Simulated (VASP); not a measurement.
Wanted: the native input for a VASP 6.6.1 run.

* Task: single point
* Functional: PBE
* Potentials or basis: VASP PAW PBE potentials, release 64 (Ta_pv, Si)
* Cutoff: 500 eV
* k mesh: 4 × 4 × 4
* Occupations: gaussian, width 0.1 eV
* Spin: no spin polarisation
* Dipole correction: no
* Further INCAR settings: ALGO = Normal; EDIFF = 1e-06; NBANDS = 50

The structure of TaSi2 lies in POSCAR:

```
TaSi2
1.0
    5.0224057125      0.0000000000      0.0000000000
   -2.3995044871      5.8365453287      0.0000000000
   -0.7474052520     -1.1776626868      7.2261814594
Ta Si
4 8
Direct
    0.9978116920      0.2075582095      0.9052121635
    0.7359087972      0.2946770829      0.5138087588
    0.2584477491      0.8434921318      0.3928191643
    0.9618917292      0.7503302257      0.0263737087
    0.3659556403      0.1785821855      0.1743782312
    0.6086486543      0.9079001963      0.6834520385
    0.5238869230      0.8821202406      0.0034449923
    0.2117291748      0.2016552122      0.6036716250
    0.7947473335      0.9346279052      0.3174749813
    0.0734495554      0.8176004169      0.7104375463
    0.9847319209      0.4238745213      0.2218277785
    0.4827908304      0.5575816722      0.4470990116
```

These files were run (other wordings do the same):

INCAR

```
PREC = Accurate
ENCUT = 500
EDIFF = 1E-6
ISMEAR = 0
SIGMA = 0.1
LREAL = False
LASPH = True
NELM = 120
ALGO = Normal
ISIF = 2
LWAVE = False
LCHARG = False
GGA = PE
NBANDS = 50
GGA_COMPAT = False
```

KPOINTS

```
Automatic mesh
0
Gamma
  4 4 4
```

Potentials or basis: VASP PAW PBE potentials, release 64 (Ta_pv, Si).

The run is started by

```bash
$ cat potpaw_PBE.64/Ta_pv/POTCAR potpaw_PBE.64/Si/POTCAR > POTCAR
$ mpirun -np 1 vasp_std > vasp.out
```

It gave:

The pressure is 0.2 GPa, the largest force is 0.826 eV/Å and the band gap on the k mesh is zero (bands 38 and 39 overlap by 0.40 eV).

Caveat: the stress differs along the axes, from -3 to 2 GPa; spin-orbit coupling is left out, which moves the levels of the heavy elements.

It took 9.4 min on 1 thread of Oxide Virtual Turin-like Processor (shared host), peak memory 0.44 GiB.
